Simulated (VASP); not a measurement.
The system is MgSi3N2.

```xyz
6
Lattice="5.1186 0.0000 0.0000 -2.5593 4.4328 0.0000 0.0000 0.0000 5.0747" Properties=species:S:1:pos:R:3 pbc="T T T"
Mg    2.5593    1.4776    0.0000
Si    2.5593    1.4776    2.5373
Si    0.0000    0.0000    0.0000
Si    0.0000    0.0000    2.5373
N     0.0000    2.9552    0.5618
N     0.0000    2.9552    4.5129
```

The cell was generated, and may not be a known phase.

| Property | Result |
| --- | --- |
| Program | VASP 6.6.1 |
| Task | relaxation of cell and atoms |
| Functional | PBE |
| Potentials or basis | VASP PAW PBE potentials, release 64 (Mg, Si, N) |
| Cutoff | 600 eV |
| k mesh | 12 × 12 × 8 |
| Occupations | gaussian, width 0.1 eV |
| Spin | no spin polarisation |

At the start: pressure 0.2 GPa; volume 19.19 Å³/atom.

**Question.** Where does the relaxation end?

**Answer.** Over 21 steps the energy falls by 5.1 meV/atom and the volume is 19.44 Å³/atom (+1.3 %); space group P-6m2 (No. 187, to 0.1 Å) before and after.

Step by step:
| step | energy change (eV) | largest force (eV/Å) | pressure (GPa) | volume (Å³) |
| --- | --- | --- | --- | --- |
| 1 | 0.0000 | 1.0147 | 0.17 | 115.14 |
| 2 | 0.2953 | 6.7798 | -4.89 | 115.48 |
| 3 | -0.0061 | 0.1674 | -0.52 | 115.18 |
| 4 | -0.0269 | 0.0841 | 0.41 | 114.42 |
| 5 | -0.0272 | 0.1141 | 0.53 | 114.33 |
| 6 | -0.0222 | 1.2475 | -0.39 | 115.04 |
| 7 | -0.0276 | 0.1940 | 0.32 | 114.48 |
| 8 | -0.0291 | 0.1171 | 0.28 | 115.04 |
| 9 | -0.0301 | 0.0381 | 0.21 | 116.11 |
| 10 | -0.0301 | 0.0208 | 0.22 | 115.97 |
| 11 | -0.0302 | 0.2655 | -0.08 | 116.38 |
| 12 | -0.0303 | 0.1500 | 0.03 | 116.21 |
| 13 | -0.0305 | 0.0821 | 0.02 | 116.39 |
| 14 | -0.0306 | 0.0192 | 0.00 | 116.55 |
| 15 | -0.0306 | 0.0048 | 0.00 | 116.62 |
| 16 | -0.0306 | 0.0109 | -0.01 | 116.63 |
| 17 | -0.0306 | 0.0101 | -0.01 | 116.63 |
| 18 | -0.0306 | 0.0127 | -0.03 | 116.64 |
| 19 | -0.0306 | 0.0326 | -0.05 | 116.65 |
| 20 | -0.0306 | 0.0227 | -0.05 | 116.66 |
| 21 | -0.0306 | 0.0056 | -0.04 | 116.66 |

Final structure:
```cif
data_structure
_symmetry_space_group_name_H-M 'P 1'
_symmetry_Int_Tables_number 1
_cell_length_a 5.1979
_cell_length_b 5.1979
_cell_length_c 4.9859
_cell_angle_alpha 90.000
_cell_angle_beta 90.000
_cell_angle_gamma 120.000
_cell_volume 116.66
loop_
_atom_site_label
_atom_site_type_symbol
_atom_site_fract_x
_atom_site_fract_y
_atom_site_fract_z
_atom_site_occupancy
Mg1 Mg 0.66667 0.33333 0.00000 1
Si1 Si 0.66667 0.33333 0.50000 1
Si2 Si 0.00000 0.00000 0.00000 1
Si3 Si 0.00000 0.00000 0.50000 1
N1 N 0.33333 0.66667 0.11329 1
N2 N 0.33333 0.66667 0.88671 1
```

Caveat: the standard files for N, O and F lose accuracy on very short bonds.

Cost: the PBE cell relaxation behind this (6 atoms in its input) took 37 min of wall time on one MPI rank of Intel Xeon Platinum 8488C (Sapphire Rapids). The command was `mpirun -np 1 vasp_std > vasp.out`. The host was shared, so the time is rough.
